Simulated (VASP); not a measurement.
A run of VASP 6.6.1 is set up as follows.

Contents of INCAR:

```
ALGO     = Normal         # electronic algorithm
EDIFF    = 1E-7           # SCF threshold, eV
EDIFFG   = -0.04          # ionic threshold
ENCUT    = 600            # plane-wave cutoff, eV
GGA      = PE             # functional
IBRION   = 2              # ionic algorithm
ISIF     = 3              # what is computed and relaxed
ISMEAR   = 0              # smearing method
LASPH    = T              # aspherical terms in the spheres
LCHARG   = F              # write CHGCAR
LREAL    = F              # projectors in reciprocal space
LWAVE    = F              # write WAVECAR
NELM     = 80             # most SCF steps
NSW      = 90             # ionic steps
PREC     = Accurate       # precision mode
SIGMA    = 0.1            # smearing width, eV
```

KPOINTS

```
k-points
0
Gamma
  4 4 4
```

The input POSCAR:

```
Al2Cl
1.0
    5.4610535016      0.1704564436     -0.2353109790
    0.2506184574      7.3329041322     -0.3272095847
    0.4554826017      0.7056844906      7.3192238155
Al Cl
8 4
Direct
    0.7340521685      0.9651325117      0.1533707728
    0.7005269442      0.9437098605      0.5419610924
    0.4327988233      0.1899454268      0.3501373253
    0.7952999678      0.1661249013      0.8213513420
    0.2170041518      0.0266632164      0.0815367796
    0.2658204754      0.1360907743      0.6921838389
    0.3431285646      0.7913310369      0.3717411876
    0.5334575273      0.8508409588      0.8666858340
    0.9877682749      0.3350024073      0.0451508494
    0.0147510123      0.6900792967      0.5370935328
    0.4745300587      0.5002830407      0.2758164255
    0.5008620312      0.4047965686      0.7629710196
```

Potentials or basis: VASP PAW PBE potentials, release 64 (Al, Cl).

Command:

```console
$ cat potpaw_PBE.64/Al/POTCAR potpaw_PBE.64/Cl/POTCAR > POTCAR
$ mpirun -np 1 vasp_std > vasp.out
```

Predict the relaxed cell.

a = 5.442 Å, b = 7.411 Å, c = 7.482 Å, α = 83.99°, β = 88.18°, γ = 83.66°.

What does it give for the band gap on the k mesh?

Zero (bands 26 and 27 overlap by 0.70 eV).

Estimate the relaxed volume.

24.85 Å³/atom.

Predict the space group after relaxing (to 0.1 Å).

P1 (No. 1).

Final structure:
```
Al Cl
1.0
     5.42970    0.29186   -0.21790
     0.41708    7.39748   -0.14848
     0.48719    0.90656    7.41137
Al Cl
8 4
Cartesian
  4.6097 7.5750 0.9284
  4.2570 7.4040 3.8001
  2.6127 1.8168 2.4894
  4.8576 2.1313 5.7724
  1.3622 0.5354 0.4845
  1.9070 1.7457 5.0508
  2.1932 6.3497 2.4101
  3.8566 7.2997 6.3740
  5.4512 2.7559 0.0877
  0.6367 5.6025 3.9748
  2.7631 4.1276 1.8196
  3.2533 3.7783 5.3724
```

Cost: the PBE cell relaxation behind this (12 atoms in its input) took 2.7 h on one MPI rank of virtual AMD Turin. The host was shared, so the time is rough.
